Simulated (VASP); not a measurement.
# HW8C8 in VASP: a series of runs

The runs below take HW8C8 through single point, with PBE.

All numbers are computed with VASP 6.6.1; they aren't measurements. Logs are shortened: lines on timing, memory, paths and dates and some standing lists are left out, and cuts for length are marked.

## 1. The cell of the first run

The cell holds a slab with vacuum, 17 atoms: a = 5.796 Å, b = 5.658 Å, c = 17.183 Å, α = 90.00°, β = 90.00°, γ = 90.00°.

## 2. Single point, PBE

File INCAR:

```
SYSTEM = HW8C8
PREC = Accurate
ENCUT = 520
EDIFF = 1E-6
ISMEAR = -1
SIGMA = 0.05
LREAL = Auto
LASPH = .True.
NELM = 100
ALGO = Normal
ISIF = 2
LWAVE = .False.
LCHARG = .False.
GGA = PE
NBANDS = 86
```

File KPOINTS:

```
regular mesh
0
Gamma
  2 2 1
  0 0 0
```

File POSCAR:

```
HW8C8
1.0
    5.7958000000      0.0000000000      0.0000000000
    0.0000000000      5.6578000000      0.0000000000
    0.0000000000      0.0000000000     17.1827580000
W C H
8 8 1
Direct
    0.0000000000      0.0000000000      0.0581979000
    0.2517897567     -0.0018581740      0.1999626144
    0.0000000000      0.5000000000      0.0581979000
    0.2511256719      0.5051825702      0.2009293791
    0.5000000000      0.0000000000      0.0581979000
    0.7464552619      0.0038972798      0.2022141672
    0.5000000000      0.5000000000      0.0581979000
    0.7448206143      0.4926380901      0.1996764647
   -0.0005807066      0.2474298026      0.1505594531
    0.3159591044      0.2630153362      0.2948546656
   -0.0044970979      0.7471453175      0.1444317657
    0.0215156186      0.7593795018      0.2636516407
    0.5000699586      0.2519944163      0.1436602324
    0.5225560985      0.1786631628      0.2799940293
    0.4973480080      0.7482354490      0.1502746844
    0.7971089572      0.7366406691      0.2927548587
   -0.2648380053      0.7433412226      0.3524200473
```

Potentials or basis: VASP PAW PBE potentials, release 64 (W_sv, C, H).

The run is started by

```bash
cat potpaw_PBE.64/W_sv/POTCAR potpaw_PBE.64/C/POTCAR potpaw_PBE.64/H/POTCAR > POTCAR
mpirun -np 1 vasp_std > vasp.out
```

OUTCAR:

```text
SYSTEM = HW8C8
   PREC = Accurate
   ENCUT = 520
   EDIFF = 1E-6
   ISMEAR = -1
   LREAL = Auto
   LASPH = .True.
   NELM = 100
   ISIF = 2
   GGA = PE

 ion  position               nearest neighbor table
   1  0.000  0.000  0.058-  11 2.06   9 2.12   3 2.83   3 2.83   2 2.84   6 2.88   5 2.90   5 2.90

   2  0.252  0.998  0.200-  15 2.18  12 2.19   9 2.20  10 2.25  13 2.25  11 2.27  14 2.32   4 2.79
                             5 2.83   1 2.84   6 2.87   4 2.87   6 2.93
   3  0.000  0.500  0.058-  11 2.04   9 2.14   1 2.83   1 2.83   8 2.85   4 2.85   7 2.90   7 2.90

   4  0.251  0.505  0.201-  10 2.15  15 2.16  12 2.24   9 2.24  11 2.24  13 2.26  14 2.78   2 2.79
                             7 2.85   3 2.85   8 2.86   2 2.87   8 2.94
   5  0.500  0.000  0.058-  13 2.05  15 2.13   7 2.83   7 2.83   2 2.83   6 2.86   1 2.90   1 2.90

   6  0.746  0.004  0.202-  14 2.11  16 2.19   9 2.20  15 2.23  13 2.24  11 2.28  12 2.36   8 2.77
                             5 2.86   2 2.87   1 2.88   8 2.89   2 2.93
   7  0.500  0.500  0.058-  13 2.03  15 2.12   8 2.82   5 2.83   5 2.83   4 2.85   3 2.90   3 2.90

   8  0.745  0.493  0.200-  16 2.13  13 2.19   9 2.19  15 2.21  11 2.26  12 2.46  14 2.59   6 2.77
                             7 2.82   3 2.85   4 2.86   6 2.89   4 2.94
   9  0.999  0.247  0.151-   1 2.12   3 2.14   8 2.19   6 2.20   2 2.20   4 2.24
  10  0.316  0.263  0.295-  14 1.31   4 2.15   2 2.25
  11  0.996  0.747  0.144-   3 2.04  12 2.06   1 2.06   4 2.24   8 2.26   2 2.27   6 2.28
  12  0.022  0.759  0.264-  16 1.40  11 2.06   2 2.19   4 2.24   6 2.36   8 2.46
  13  0.500  0.252  0.144-   7 2.03   5 2.05   8 2.19   6 2.24   2 2.25   4 2.26
  14  0.523  0.179  0.280-  10 1.31   6 2.11   2 2.32   8 2.59   4 2.78
  15  0.497  0.748  0.150-   7 2.12   5 2.13   4 2.16   2 2.18   8 2.21   6 2.23
  16  0.797  0.737  0.293-  17 1.09  12 1.40   8 2.13   6 2.19
  17  0.735  0.743  0.352-  16 1.09

  LATTYP: Found a simple orthorhombic cell.
 ALAT       =     5.6578000000
 B/A-ratio  =     1.0243911061
 C/A-ratio  =     3.0370034289

  Lattice vectors:

 A1 = (   0.0000000000,  -5.6578000000,   0.0000000000)
 A2 = (   5.7958000000,   0.0000000000,   0.0000000000)
 A3 = (   0.0000000000,   0.0000000000,  17.1827580000)

Analysis of symmetry for initial positions (statically):
=====================================================================
 Subroutine PRICEL returns:
 Original cell was already a primitive cell.

 Routine SETGRP: Setting up the symmetry group for a
 simple orthorhombic supercell.

 Subroutine GETGRP returns: Found  1 space group operations
 (whereof  1 operations were pure point group operations)
 out of a pool of  8 trial point group operations.

The static configuration has the point symmetry C_1 .

Analysis of symmetry for dynamics (positions and initial velocities):
=====================================================================
 Subroutine PRICEL returns:
 Original cell was already a primitive cell.

 Routine SETGRP: Setting up the symmetry group for a
 simple orthorhombic supercell.

 Subroutine GETGRP returns: Found  1 space group operations
 (whereof  1 operations were pure point group operations)
 out of a pool of  8 trial point group operations.

The dynamic configuration has the point symmetry C_1 .

 Subroutine INISYM returns: Found  1 space group operations
 (whereof  1 operations are pure point group operations),
 and found     1 'primitive' translations

----------------------------------------------------------------------------------------

                                     Primitive cell

  volume of cell :     563.4480

  direct lattice vectors                    reciprocal lattice vectors
     5.795800000  0.000000000  0.000000000     0.172538735  0.000000000  0.000000000
     0.000000000  5.657800000  0.000000000     0.000000000  0.176747146  0.000000000
     0.000000000  0.000000000 17.182758000     0.000000000  0.000000000  0.058197875

  length of vectors
     5.795800000  5.657800000 17.182758000     0.172538735  0.176747146  0.058197875

  position of ions in fractional coordinates (direct lattice)
     0.000000000  0.000000000  0.058197900
     0.251789757  0.998141826  0.199962614
     0.000000000  0.500000000  0.058197900
     0.251125672  0.505182570  0.200929379
     0.500000000  0.000000000  0.058197900
     0.746455262  0.003897280  0.202214167
[... 9 lines left out ...]
     0.797108957  0.736640669  0.292754859
     0.735161995  0.743341223  0.352420047

  ion indices of the primitive-cell ions
   primitive index   ion index
                 1           1
                 2           2
                 3           3
                 4           4
                 5           5
                 6           6
[... 9 lines left out ...]
                16          16
                17          17

----------------------------------------------------------------------------------------

 KPOINTS: regular mesh

Automatic generation of k-mesh.
 Grid dimensions read from file:
 generate k-points for:    2    2    1

 Generating k-lattice:

  Cartesian coordinates                     Fractional coordinates (reciprocal lattice)
     0.086269367  0.000000000  0.000000000     0.500000000  0.000000000  0.000000000
     0.000000000  0.088373573  0.000000000     0.000000000  0.500000000  0.000000000
     0.000000000  0.000000000  0.058197875     0.000000000  0.000000000  1.000000000

  Length of vectors
     0.086269367  0.088373573  0.058197875

  Shift w.r.t. Gamma in fractional coordinates (k-lattice)
     0.000000000  0.000000000  0.000000000

 Subroutine IBZKPT returns following result:
 ===========================================

 Found      4 irreducible k-points:

 Following reciprocal coordinates:
            Coordinates               Weight
  0.000000  0.000000  0.000000      1.000000
  0.500000  0.000000  0.000000      1.000000
  0.000000  0.500000  0.000000      1.000000
  0.500000  0.500000  0.000000      1.000000
   k-points           NKPTS =      4   k-points in BZ     NKDIM =      4   number of bands    NBANDS=     86
   number of dos      NEDOS =    301   number of ions     NIONS =     17
   total plane-waves  NPLWV = 258048
   dimension x,y,z NGX =    48 NGY =   42 NGZ =  128
   dimension x,y,z NGXF=    96 NGYF=   84 NGZF=  256
   ions per type =               8   8   1
   NGX,Y,Z   is equivalent  to a cutoff of  13.77, 12.34, 12.38 a.u.
   NGXF,Y,Z  is equivalent  to a cutoff of  27.54, 24.68, 24.77 a.u.
 SYSTEM =  HW8C8
   PREC   = accura    normal or accurate (medium, high low for compatibility)
   ISTART =      0    job   : 0-new  1-cont  2-samecut
   ICHARG =      2    charge: 1-file 2-atom 10-const
   ISPIN  =      1    spin polarized calculation?
   LNONCOLLINEAR =      F non collinear calculations
   LSORBIT =      F    spin-orbit coupling
   LASPH  =      T    aspherical Exc in radial PAW
   ENCUT  =  520.0 eV  38.22 Ry    6.18 a.u.  10.78 10.52 31.95*2*pi/ulx,y,z
   NELM   =    100;   NELMIN=  2; NELMDL= -5     # of ELM steps
   EDIFF  = 0.1E-05   stopping-criterion for ELM
   LREAL  =      T    real-space projection
   EDIFFG = 0.1E-04   stopping-criterion for IOM
   NSW    =      0    number of steps for IOM
   IBRION =     -1    ionic relax: 0-MD 1-quasi-New 2-CG
   NFREE  =      0    steps in history (QN), initial steepest desc. (CG)
   ISIF   =      2    stress and relaxation
   ISYM   =      2    0-nonsym 1-usesym 2-fastsym
   POTIM  = 0.5000    time-step for ionic-motion
   TEBEG  =    0.0;   TEEND  =   0.0 temperature during run
   PSTRESS=    0.0 pullay stress
   NELECT =     145.0000    total number of electrons
   NUPDOWN=      -1.0000    fix difference up-down
   EMIN   =  10.00;   EMAX   =-10.00  energy-range for DOS
   EFERMI =   0.00;   METHOD = LEGACY
   ISMEAR =    -1;   SIGMA  =   0.05  broadening in eV -4-tet -1-fermi 0-gaus
   EFERMI_NEDOS =   21; number of points for ismear=-14 and -15
   IALGO  =     38    algorithm
   IMIX   =      4    mixing-type and parameters
     AMIX     =   0.40;   BMIX     =  1.00
     AMIX_MAG =   1.60;   BMIX_MAG =  1.00
  volume/ion in A,a.u.               =      33.14       223.67
  Fermi-wavevector in a.u.,A,eV,Ry     =   1.041309  1.967788 14.753124  1.084324
  Thomas-Fermi vector in A             =   2.175924
   LORBIT       =      0    0 simple, 1 ext, 2 COOP (PROOUT), +10 PAW based schemes
   GGA     = PE    functional components
   LHFCALC =     F    Hartree Fock is set to
   AEXX    =    0.0000 exact exchange contribution
   IVDW    =     0    specifies the selected vdW correction
   LEPSILON=     F    determine dielectric tensor
   LRPA    =     F    only Hartree local field effects (RPA)
 non-spin polarized calculation
  energy-cutoff  :      520.00
  volume of cell :      563.45
 maximum number of plane-waves:     15166
 NGX is ok and might be reduce to    48

 number of electron     144.9999995 magnetization

 Free energy of the ion-electron system (eV)
  ---------------------------------------------------
  ext. energy  EPLUGINS =         0.00000000
  ---------------------------------------------------
  free energy    TOTEN  =      -164.53514430 eV

  energy without entropy =     -164.41615705  energy(sigma->0) =     -164.47565067

 E-fermi :   0.2099     XC(G=0):  -5.4103

 val. band max:        0.1999344787   @ k =   0.0000   0.0000   0.0000
 cond. band min:       0.2432555784   @ k =   0.5000   0.0000   0.0000
 fundamental gap:      0.0433210997
 Fermi energy:         0.2099216626

 k-point     1 :       0.0000    0.0000    0.0000
  band No.  band energies     occupation
      1     -74.3713      2.00000
      2     -74.2818      2.00000
      3     -74.2461      2.00000
      4     -74.2168      2.00000
      5     -73.9396      2.00000
      6     -73.9214      2.00000
[... 76 lines left out ...]
     83       2.7281      0.00000
     84       2.9491      0.00000

 k-point     2 :       0.5000    0.0000    0.0000
  band No.  band energies     occupation
      1     -74.3686      2.00000
      2     -74.2838      2.00000
      3     -74.2340      2.00000
      4     -74.2297      2.00000
      5     -73.9341      2.00000
      6     -73.9233      2.00000
[... 76 lines left out ...]
     83       2.2088      0.00000
     84       2.2779      0.00000

 k-point     3 :       0.0000    0.5000    0.0000
  band No.  band energies     occupation
      1     -74.3680      2.00000
      2     -74.2715      2.00000
      3     -74.2539      2.00000
      4     -74.2227      2.00000
      5     -73.9303      2.00000
      6     -73.9207      2.00000
[... 76 lines left out ...]
     83       2.0733      0.00000
     84       2.1903      0.00000

 k-point     4 :       0.5000    0.5000    0.0000
  band No.  band energies     occupation
      1     -74.3654      2.00000
      2     -74.2736      2.00000
      3     -74.2425      2.00000
      4     -74.2346      2.00000
      5     -73.9277      2.00000
      6     -73.9170      2.00000
[... 76 lines left out ...]
     83       1.4266      0.00000
     84       1.8474      0.00000
 [bands above 84 left out]

------------------------ aborting loop because EDIFF is reached ----------------------------------------

  FORCE on cell =-STRESS in cart. coord.  units (eV):
  Direction    XX          YY          ZZ          XY          YZ          ZX
  --------------------------------------------------------------------------------------
  -------------------------------------------------------------------------------------
  Total       -7.8085583     -2.9900485      0.6619732     -0.7895942      0.0617888     -0.0950241
  in kB      -22.2038143     -8.5022714      1.8823358     -2.2452291      0.1756980     -0.2702032
  external PRESSURE =      -9.6079166 kB  Pullay stress =       0.0000000 kB

 VOLUME and BASIS-vectors are now :
 -----------------------------------------------------------------------------
  energy-cutoff  :      520.00
  volume of cell :      563.45
      direct lattice vectors                 reciprocal lattice vectors
     5.795800000  0.000000000  0.000000000     0.172538735  0.000000000  0.000000000
     0.000000000  5.657800000  0.000000000     0.000000000  0.176747146  0.000000000
     0.000000000  0.000000000 17.182758000     0.000000000  0.000000000  0.058197875

 POSITION                                       TOTAL-FORCE (eV/Angst)
 -----------------------------------------------------------------------------------
      0.00000      0.00000      1.00000         0.160554      0.122192     -0.139864
      1.45932      5.64729      3.43591        -0.008778     -0.018315      0.026298
      0.00000      2.82890      1.00000        -0.089100     -0.548628      0.288333
      1.45547      2.85822      3.45252        -0.001206     -0.015289      0.028204
      2.89790      0.00000      1.00000         0.095969      0.016018     -0.038623
      4.32631      0.02205      3.47460        -0.000222      0.011879      0.022974
[... 9 lines left out ...]
      4.61988      4.16777      5.03034        -0.043445      0.014344      0.052268
      4.26085      4.20568      6.05555        -0.014545     -0.005191      0.032367
 -----------------------------------------------------------------------------------
    total drift:                                0.006623      0.003260     -0.028187

  FREE ENERGIE OF THE ION-ELECTRON SYSTEM (eV)
  ---------------------------------------------------
  free  energy   TOTEN  =      -164.5351442964 eV

  energy  without entropy=     -164.4161570495  energy(sigma->0) =     -164.47565067
```

Wall time 7.7 min (1 thread of Intel Xeon Platinum 8488C (Sapphire Rapids), shared host); peak memory 0.59 GiB.

What came out:

```yaml
Free_energy: -164.5351 eV
Largest_force: 0.626 eV/Å
Band_gap_on_the_k_mesh: zero (an odd number of electrons rules out a gap without spin polarisation)
```

Forces on the atoms (eV/Å):
```
W    0.161  0.122 -0.140
W   -0.009 -0.018  0.026
W   -0.089 -0.549  0.288
W   -0.001 -0.015  0.028
W    0.096  0.016 -0.039
W    0.000  0.012  0.023
W   -0.173  0.396 -0.320
W   -0.007 -0.016  0.016
C    0.010  0.013 -0.012
C   -0.098  0.035  0.056
C    0.005  0.007  0.005
C    0.049 -0.005 -0.006
C    0.002 -0.001 -0.007
C    0.094 -0.014  0.003
C    0.019  0.007 -0.007
C   -0.043  0.014  0.052
H   -0.015 -0.005  0.032
```

Caveat: the k points lie up to 0.56 Å⁻¹ apart, too coarse for converged energies and pressures of a metal; there is no dipole correction, which matters where the two faces differ; spin-orbit coupling is left out, which moves the levels of the heavy elements; an odd number of electrons without spin polarisation forces a metal; a magnetic or distorted state may lie lower.

## 3. Single point, PBE

File INCAR:

```
  PREC = Accurate
  ENCUT = 520
  EDIFF = 1E-6
  ISMEAR = -1
  SIGMA = 0.05
  LREAL = Auto
  LASPH = True
  NELM = 60
  ALGO = Normal
  ISIF = 2
  LWAVE = False
  LCHARG = False
  GGA = PE
  NBANDS = 86
```

File KPOINTS:

```
Automatic mesh
0
Gamma
  2 2 1
```

File POSCAR:

```
HW8C8
1.0
    5.7958000000      0.0000000000      0.0000000000
    0.0000000000      5.6578000000      0.0000000000
    0.0000000000      0.0000000000     17.1827580000
W C H
8 8 1
Direct
    0.0000000000      0.0000000000      0.0581978749
    0.2691949343     -0.0146169889      0.1952014921
    0.0000000000      0.5000000000      0.0581978749
    0.2396735567      0.4968362261      0.1983732763
    0.5000000000      0.0000000000      0.0581978749
    0.7521998689     -0.0014493266      0.2089420104
    0.5000000000      0.5000000000      0.0581978749
    0.7498015805      0.4878928205      0.2011434951
    0.0018634183      0.2571317473      0.1507266761
    0.3101556299      0.2563894093      0.2898719752
   -0.0211877567      0.7508748984      0.1393722707
    0.0223437662      0.7587224716      0.2630543944
    0.5155457400      0.2514228145      0.1447672137
    0.5213085338      0.1825621266      0.2874334842
    0.5031574588      0.7384495740      0.1510642238
    0.8105697229      0.7255823818      0.2965821901
   -0.2572552538      0.7488069568      0.3532494609
```

Potentials or basis: VASP PAW PBE potentials, release 64 (W_sv, C, H).

The run is started by

```bash
cat potpaw_PBE.64/W_sv/POTCAR potpaw_PBE.64/C/POTCAR potpaw_PBE.64/H/POTCAR > POTCAR
mpirun -np 1 vasp_std > vasp.out
```

It took 8.8 min on 1 thread of Intel Xeon Platinum 8488C (Sapphire Rapids), shared host; peak memory 0.58 GiB.

It converged, with:

| Quantity | Value |
| --- | --- |
| Free energy | -163.8696 eV |
| Largest force | 2.601 eV/Å |
| Band gap on the k mesh | zero (an odd number of electrons rules out a gap without spin polarisation) |

Forces on the atoms (eV/Å):
```
W    0.340  0.833 -0.232
W   -2.036  0.993  1.278
W   -0.132 -0.747 -0.451
W    1.558  1.005  0.409
W    0.490 -0.106 -0.008
W   -0.113  0.848 -1.550
W   -0.281 -0.090 -0.060
W   -0.416  0.133  0.030
C   -0.276 -1.507 -0.259
C   -0.480  0.358  0.444
C    0.546 -0.333  1.174
C    1.505 -0.133 -0.277
C   -0.698 -0.385 -0.188
C    0.820 -1.028 -0.737
C    0.031  0.169 -0.029
C   -0.554  0.011 -0.581
H   -0.304 -0.022  1.035
```

Levels at points of the mesh, in eV from the Fermi level:
| k point | band 70 | band 71 | band 72 | band 73 | band 74 | band 75 |
| --- | --- | --- | --- | --- | --- | --- |
| (0.00, 0.00, 0.00) | -0.31 | -0.18 | -0.06 | 0.46 | 0.62 | 0.84 |
| (0.50, 0.00, 0.00) | -0.53 | -0.17 | -0.09 | -0.02 | 0.15 | 0.57 |
| (0.00, 0.50, 0.00) | -0.73 | -0.44 | -0.03 | 0.07 | 0.33 | 0.61 |
| (0.50, 0.50, 0.00) | -0.86 | -0.60 | -0.34 | -0.25 | -0.13 | 0.13 |

Caveat: the k points lie up to 0.56 Å⁻¹ apart, too coarse for converged energies and pressures of a metal; there is no dipole correction, which matters where the two faces differ; spin-orbit coupling is left out, which moves the levels of the heavy elements; an odd number of electrons without spin polarisation forces a metal; a magnetic or distorted state may lie lower.

[end of part 1 of 2]

The gap in the log of VASP goes by the Fermi energy; the results here count the filled bands.